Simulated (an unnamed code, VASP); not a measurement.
# Two plane-wave programs on C

```
C
1.0
     0.00000    1.76572    1.76572
     1.76572    0.00000    1.76572
     1.76572    1.76572    0.00000
C
2
Direct
  0.00000 0.00000 0.00000
  0.25000 0.25000 0.25000
```

Alike in both runs: task single point; functional LDA; k mesh 12 × 12 × 12; occupations gaussian, width 0.02 eV; no spin polarisation.

|  | VASP | unnamed code |
| --- | --- | --- |
| version | VASP 6.6.1 | unnamed code |
| potentials or method | VASP PAW LDA potentials, release 64 (C), cutoff 600 eV | scalar-relativistic, plane waves, PAW |
| valence electrons in the cell | 8 | 8 |

|  | VASP | unnamed code | unnamed code less VASP |
| --- | --- | --- | --- |
| gap on the k mesh at the Fermi level (eV) | 4.20 | 4.20 | +0.004 |
| least direct gap on the mesh (eV) | 5.63 | 5.62 | -0.004 |
| pressure (GPa) | 0.9 | 0.0 | -0.95 |

LDA's correlation is that of Perdew and Zunger in VASP and of Perdew and Wang (1992) in the unnamed code.

How long it took:

- unnamed code: 0.44 s of wall time on 2 threads of an Intel Xeon 6975P-C (Granite Rapids), started by `dft run input.yaml --threads 2 --pin off --max-ram 5120MiB --backend cpu --events-out ev --progress --plain --runs-dir out`.

Each time is that of a single run on a shared host, so it is rough. A run may also have computed things that aren't shown. The unnamed code was a development build.
